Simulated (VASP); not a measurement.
Crystal: Cr.

```
Cr
1.0
    -1.42392    1.42392    1.42392
     1.42392   -1.42392    1.42392
     1.42392    1.42392   -1.42392
Cr
1
Direct
  0.00000 0.00000 0.00000
```

```yaml
Program: VASP 6.6.1
Task: relaxation of cell and atoms
Functional: PBEsol
Potentials_or_basis: VASP PAW PBE potentials, release 64 (Cr_pv)
Cutoff: 500 eV
k_mesh: 20 × 20 × 20
Occupations: gaussian, width 0.1 eV
Spin: no spin polarisation
```

At the start: pressure -10.0 GPa; volume 11.55 Å³/atom.

Task: Where does the relaxation end?

Result: Over 4 steps the energy falls by 13.8 meV/atom and the volume is 11.12 Å³/atom (-3.7 %); space group Im-3m (No. 229, to 0.1 Å) before and after.

Step by step:
| step | energy change (eV) | largest force (eV/Å) | pressure (GPa) | volume (Å³) |
| --- | --- | --- | --- | --- |
| 1 | 0.0000 | 0.0000 | -10.01 | 11.55 |
| 2 | 0.0353 | 0.0000 | 22.67 | 10.38 |
| 3 | -0.0138 | 0.0000 | -0.27 | 11.13 |
| 4 | -0.0138 | 0.0000 | 0.02 | 11.12 |

Final structure:
```
CELL_PARAMETERS angstrom
-1.40606 1.40606 1.40606
1.40606 -1.40606 1.40606
1.40606 1.40606 -1.40606
ATOMIC_POSITIONS crystal
Cr 0.00000 0.00000 0.00000
```

Caveat: the PAW data sets were made with another functional, which shifts forces and pressure a little; the run has no spin polarisation.

Cost: the PBEsol cell relaxation behind this took 51 s of wall time on one MPI rank of Intel Xeon Platinum 8259CL (Skylake/Cascade Lake). Command: `mpirun -np 1 vasp_std > vasp.out`. The host was shared with other jobs, which can slow a run.
